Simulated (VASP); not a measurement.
# HfB2 (P6/mmm) in VASP: a series of runs

The runs below take HfB2 through single point, with BLYP+D3(BJ), RPBE.

All numbers are computed with VASP 6.6.1; they aren't measurements. Logs are shortened: lines on timing, memory, paths and dates and some standing lists are left out, and cuts for length are marked.

## Step 1: The cell of the first run

The structure is hexagonal, space group P6/mmm (No. 191). Conventional cell: a = 3.127 Å, b = 3.127 Å, c = 3.509 Å, α = 90.00°, β = 90.00°, γ = 120.00°. Hf (site symmetry 6/mmm) has 12 B at 2.52 Å and 6 Hf at 3.13 Å within 3.3 Å. Within 2.4 Å of B (site symmetry -6m2) lie 3 B at 1.81 Å.

## Step 2: Single point, BLYP+D3(BJ)

Contents of INCAR:

```
SYSTEM = HfB2
  AGGAC = 1.0
  AGGAX = 1.0
  ALDAC = 0.0
  ALDAX = 1.0
  ALGO = Normal
  EDIFF = 1E-7
  ENCUT = 520
  GGA = B5
  ISIF = 2
  ISMEAR = 0
  IVDW = 12
  LASPH = .True.
  LCHARG = .False.
  LREAL = .False.
  LWAVE = .False.
  NBANDS = 15
  NELM = 60
  PREC = Accurate
  SIGMA = 0.05
  VDW_A1 = 0.4298
  VDW_A2 = 4.2359
  VDW_S6 = 1.0
  VDW_S8 = 2.6996
```

Contents of KPOINTS:

```
k-points
0
Gamma
  8 8 8
  0 0 0
```

Contents of POSCAR:

```
HfB2
1.0
    3.1267873864      0.0000000000      0.0000000000
   -1.5633936932      2.7078773089      0.0000000000
    0.0000000000      0.0000000000      3.5094900514
Hf B
1 2
Direct
    0.0000000000      0.0000000000      0.0000000000
    0.3333333333      0.6666666667      0.5000000000
    0.6666666667      0.3333333333      0.5000000000
```

Potentials or basis: VASP PAW PBE potentials, release 64 (Hf_pv, B).

Launch:

```console
cat potpaw_PBE.64/Hf_pv/POTCAR potpaw_PBE.64/B/POTCAR > POTCAR
mpirun -np 1 vasp_std > vasp.out
```

OUTCAR:

```text
SYSTEM = HfB2
   EDIFF = 1E-7
   ENCUT = 520
   GGA = B5
   ISIF = 2
   ISMEAR = 0
   IVDW = 12
   LASPH = .True.
   LREAL = .False.
   NELM = 60
   PREC = Accurate
 IVDW          = 12

 ion  position               nearest neighbor table
   1  0.000  0.000  0.000-   2 2.52   3 2.52   2 2.52   3 2.52   3 2.52   3 2.52   2 2.52   2 2.52
                             3 2.52   3 2.52   2 2.52   2 2.52
   2  0.333  0.667  0.500-   3 1.81   3 1.81   3 1.81   1 2.52   1 2.52   1 2.52   1 2.52   1 2.52
                             1 2.52
   3  0.667  0.333  0.500-   2 1.81   2 1.81   2 1.81   1 2.52   1 2.52   1 2.52   1 2.52   1 2.52
                             1 2.52

  LATTYP: Found a hexagonal cell.
 ALAT       =     3.1267873864
 C/A-ratio  =     1.1223948474

  Lattice vectors:

 A1 = (   3.1267873864,   0.0000000000,   0.0000000000)
 A2 = (  -1.5633936932,   2.7078773089,   0.0000000000)
 A3 = (   0.0000000000,   0.0000000000,   3.5094900514)

Analysis of symmetry for initial positions (statically):
=====================================================================
 Subroutine PRICEL returns:
 Original cell was already a primitive cell.

 Routine SETGRP: Setting up the symmetry group for a
 hexagonal supercell.

 Subroutine GETGRP returns: Found 24 space group operations
 (whereof 24 operations were pure point group operations)
 out of a pool of 24 trial point group operations.

The static configuration has the point symmetry D_6h.

Analysis of symmetry for dynamics (positions and initial velocities):
=====================================================================
 Subroutine PRICEL returns:
 Original cell was already a primitive cell.

 Routine SETGRP: Setting up the symmetry group for a
 hexagonal supercell.

 Subroutine GETGRP returns: Found 24 space group operations
 (whereof 24 operations were pure point group operations)
 out of a pool of 24 trial point group operations.

The dynamic configuration has the point symmetry D_6h.

 Subroutine INISYM returns: Found 24 space group operations
 (whereof 24 operations are pure point group operations),
 and found     1 'primitive' translations

----------------------------------------------------------------------------------------

                                     Primitive cell

  volume of cell :      29.7147

  direct lattice vectors                    reciprocal lattice vectors
     3.126787386  0.000000000  0.000000000     0.319817076  0.184646475  0.000000000
    -1.563393693  2.707877309  0.000000000     0.000000000  0.369292950  0.000000000
     0.000000000  0.000000000  3.509490051     0.000000000  0.000000000  0.284941683

  length of vectors
     3.126787386  3.126787386  3.509490051     0.369292950  0.369292950  0.284941683

  position of ions in fractional coordinates (direct lattice)
     0.000000000  0.000000000  0.000000000
     0.333333333  0.666666667  0.500000000
     0.666666667  0.333333333  0.500000000

  ion indices of the primitive-cell ions
   primitive index   ion index
                 1           1
                 2           2
                 3           3

----------------------------------------------------------------------------------------

 KPOINTS: k-points

Automatic generation of k-mesh.
 Grid dimensions read from file:
 generate k-points for:    8    8    8

 Generating k-lattice:

  Cartesian coordinates                     Fractional coordinates (reciprocal lattice)
     0.039977135  0.023080809  0.000000000     0.125000000  0.000000000  0.000000000
     0.000000000  0.046161619  0.000000000     0.000000000  0.125000000  0.000000000
     0.000000000  0.000000000  0.035617710     0.000000000  0.000000000  0.125000000

  Length of vectors
     0.046161619  0.046161619  0.035617710

  Shift w.r.t. Gamma in fractional coordinates (k-lattice)
     0.000000000  0.000000000  0.000000000

 Subroutine IBZKPT returns following result:
 ===========================================

 Found     50 irreducible k-points:

 Following reciprocal coordinates:
            Coordinates               Weight
  0.000000  0.000000  0.000000      1.000000
  0.125000  0.000000  0.000000      6.000000
  0.250000  0.000000  0.000000      6.000000
  0.375000  0.000000  0.000000      6.000000
  0.500000  0.000000  0.000000      3.000000
  0.125000  0.125000  0.000000      6.000000
[... 16 lines left out ...]
  0.250000  0.000000  0.250000     12.000000
  0.375000  0.000000  0.250000     12.000000
 [... further k-points ...]
   k-points           NKPTS =     50   k-points in BZ     NKDIM =     50   number of bands    NBANDS=     15
   number of dos      NEDOS =    301   number of ions     NIONS =      3
   total plane-waves  NPLWV =  16128
   dimension x,y,z NGX =    24 NGY =   24 NGZ =   28
   dimension x,y,z NGXF=    48 NGYF=   48 NGZF=   56
   ions per type =               1   2
   NGX,Y,Z   is equivalent  to a cutoff of  12.76, 12.76, 13.26 a.u.
   NGXF,Y,Z  is equivalent  to a cutoff of  25.52, 25.52, 26.53 a.u.
 SYSTEM =  HfB2
   PREC   = accura    normal or accurate (medium, high low for compatibility)
   ISTART =      0    job   : 0-new  1-cont  2-samecut
   ICHARG =      2    charge: 1-file 2-atom 10-const
   ISPIN  =      1    spin polarized calculation?
   LNONCOLLINEAR =      F non collinear calculations
   LSORBIT =      F    spin-orbit coupling
   LASPH  =      T    aspherical Exc in radial PAW
   ENCUT  =  520.0 eV  38.22 Ry    6.18 a.u.   5.81  5.81  6.53*2*pi/ulx,y,z
   NELM   =     60;   NELMIN=  2; NELMDL= -5     # of ELM steps
   EDIFF  = 0.1E-06   stopping-criterion for ELM
   LREAL  =      F    real-space projection
   EDIFFG = 0.1E-05   stopping-criterion for IOM
   NSW    =      0    number of steps for IOM
   IBRION =     -1    ionic relax: 0-MD 1-quasi-New 2-CG
   NFREE  =      0    steps in history (QN), initial steepest desc. (CG)
   ISIF   =      2    stress and relaxation
   ISYM   =      2    0-nonsym 1-usesym 2-fastsym
   POTIM  = 0.5000    time-step for ionic-motion
   TEBEG  =    0.0;   TEEND  =   0.0 temperature during run
   PSTRESS=    0.0 pullay stress
   NELECT =      16.0000    total number of electrons
   NUPDOWN=      -1.0000    fix difference up-down
   EMIN   =  10.00;   EMAX   =-10.00  energy-range for DOS
   EFERMI =   0.00;   METHOD = LEGACY
   ISMEAR =     0;   SIGMA  =   0.05  broadening in eV -4-tet -1-fermi 0-gaus
   EFERMI_NEDOS =   21; number of points for ismear=-14 and -15
   IALGO  =     38    algorithm
   IMIX   =      4    mixing-type and parameters
     AMIX     =   0.40;   BMIX     =  1.00
     AMIX_MAG =   1.60;   BMIX_MAG =  1.00
  volume/ion in A,a.u.               =       9.90        66.84
  Fermi-wavevector in a.u.,A,eV,Ry     =   1.331857  2.516845 24.134612  1.773844
  Thomas-Fermi vector in A             =   2.460836
   LORBIT       =      0    0 simple, 1 ext, 2 COOP (PROOUT), +10 PAW based schemes
   GGA     = B5    functional components
   LHFCALC =     F    Hartree Fock is set to
   AEXX    =    0.0000 exact exchange contribution
   IVDW    =    12    specifies the selected vdW correction
   LEPSILON=     F    determine dielectric tensor
   LRPA    =     F    only Hartree local field effects (RPA)
 non-spin polarized calculation
 Gauss-broadening in eV      SIGMA  =   0.05
  energy-cutoff  :      520.00
  volume of cell :       29.71
 maximum number of plane-waves:       818
 NGX is ok and might be reduce to    24
   NGX = 11   NGY = 11   NGZ = 13

 number of electron      15.9999997 magnetization

 Free energy of the ion-electron system (eV)
  ---------------------------------------------------
  ext. energy  EPLUGINS =         0.00000000
  ---------------------------------------------------
  free energy    TOTEN  =       -23.36259353 eV

  energy without entropy =      -23.36163337  energy(sigma->0) =      -23.36211345

 E-fermi :   8.1330     XC(G=0): -11.9438

 val. band max:        8.1320893246   @ k =   0.1250   0.1250   0.2500
 cond. band min:       8.2044004341   @ k =   0.0000   0.0000   0.2500
 fundamental gap:      0.0723111095
 Fermi energy:         8.1329586192

 k-point     1 :       0.0000    0.0000    0.0000
  band No.  band energies     occupation
      1     -22.5394      2.00000
      2     -22.0104      2.00000
      3     -22.0104      2.00000
      4      -5.4583      2.00000
      5       5.2272      2.00000
      6       5.3156      2.00000
      7       5.3156      2.00000
      8       5.3304      2.00000
      9      12.0948      0.00000
     10      12.0948      0.00000
     11      12.5535      0.00000
     12      12.5535      0.00000
     13      13.3705      0.00000
     14      13.3705      0.00000
     15      13.3867      0.00000

 k-point     2 :       0.1250    0.0000    0.0000
  band No.  band energies     occupation
      1     -22.5196      2.00000
      2     -22.1316      2.00000
      3     -22.0373      2.00000
      4      -5.1268      2.00000
      5       4.4432      2.00000
      6       5.0568      2.00000
      7       5.2853      2.00000
      8       5.5640      2.00000
      9      11.0742      0.00000
     10      11.8455      0.00000
     11      11.8745      0.00000
     12      12.4249      0.00000
     13      13.9841      0.00000
     14      14.6758      0.00000
     15      15.0686      0.00000
[... 365 lines left out ...]
      3     -22.0908      2.00000
      4      -3.5684      2.00000
      5       2.2845      2.00000
      6       3.6100      2.00000
      7       4.7471      2.00000
      8       6.5788      2.00000
      9       9.5852      0.00000
     10      10.5527      0.00000
     11      13.4129      0.00000
     12      13.4298      0.00000
     13      13.7136      0.00000
     14      16.4738      0.00000
     15      17.6848      0.00000

 k-point    24 :       0.3750    0.0000    0.2500
  band No.  band energies     occupation
      1     -22.6634      2.00000
      2     -22.5316      2.00000
      3     -22.1530      2.00000
      4      -2.5247      2.00000
      5       0.6191      2.00000
      6       4.1193      2.00000
      7       4.2692      2.00000
      8       5.5386      2.00000
      9       9.8458      0.00000
     10      11.9728      0.00000
     11      13.2569      0.00000
     12      13.9364      0.00000
     13      15.0547      0.00000
     14      16.5486      0.00000
     15      19.7788      0.00000

 [... further k-points ...]

------------------------ aborting loop because EDIFF is reached ----------------------------------------

 Edisp (eV)   -2.50654

 E8    (eV) :    -1.8681

  FORCE on cell =-STRESS in cart. coord.  units (eV):
  Direction    XX          YY          ZZ          XY          YZ          ZX
  --------------------------------------------------------------------------------------
  -------------------------------------------------------------------------------------
  Total      -1.05658    -1.05658    -0.99834     0.00000    -0.00000     0.00000
  in kB     -56.96917   -56.96917   -53.82936     0.00000    -0.00000     0.00000
  external pressure =      -55.92 kB  Pullay stress =        0.00 kB

 VOLUME and BASIS-vectors are now :
 -----------------------------------------------------------------------------
  energy-cutoff  :      520.00
  volume of cell :       29.71
      direct lattice vectors                 reciprocal lattice vectors
     3.126787386  0.000000000  0.000000000     0.319817076  0.184646475  0.000000000
    -1.563393693  2.707877309  0.000000000     0.000000000  0.369292950  0.000000000
     0.000000000  0.000000000  3.509490051     0.000000000  0.000000000  0.284941683

 POSITION                                       TOTAL-FORCE (eV/Angst)
 -----------------------------------------------------------------------------------
      0.00000      0.00000      0.00000        -0.000000      0.000000      0.000000
     -0.00000      1.80525      1.75475         0.000000     -0.000000      0.000000
      1.56339      0.90263      1.75475        -0.000000      0.000000     -0.000000
 -----------------------------------------------------------------------------------
    total drift:                               -0.000000      0.000000      0.000000

  FREE ENERGIE OF THE ION-ELECTRON SYSTEM (eV)
  ---------------------------------------------------
  free  energy   TOTEN  =       -25.8691370734 eV

  energy  without entropy=      -25.8681769217  energy(sigma->0) =      -25.86865700
```

Wall time 21 s (1 thread of Intel Xeon 6975P-C, shared host); peak memory 0.17 GiB.

What came out:

```
Free energy                : -25.8691 eV
Pressure                   : -5.6 GPa
Band gap on the k mesh     : zero (band 8 reaches 8.90 eV, above the bottom of band 9 at 8.13 eV)
Dispersion energy per atom : -0.836 eV
```

Stress tensor (GPa, compression positive):
```
-5.70  0.00  0.00
 0.00 -5.70  0.00
 0.00  0.00 -5.38
```

Caveat: the PAW data sets were made with another functional, which shifts forces and pressure a little; spin-orbit coupling is left out, which moves the levels of the heavy elements; pairwise dispersion overbinds metals, which lowers pressure and volume.

(Continued in part 2 of 3.)
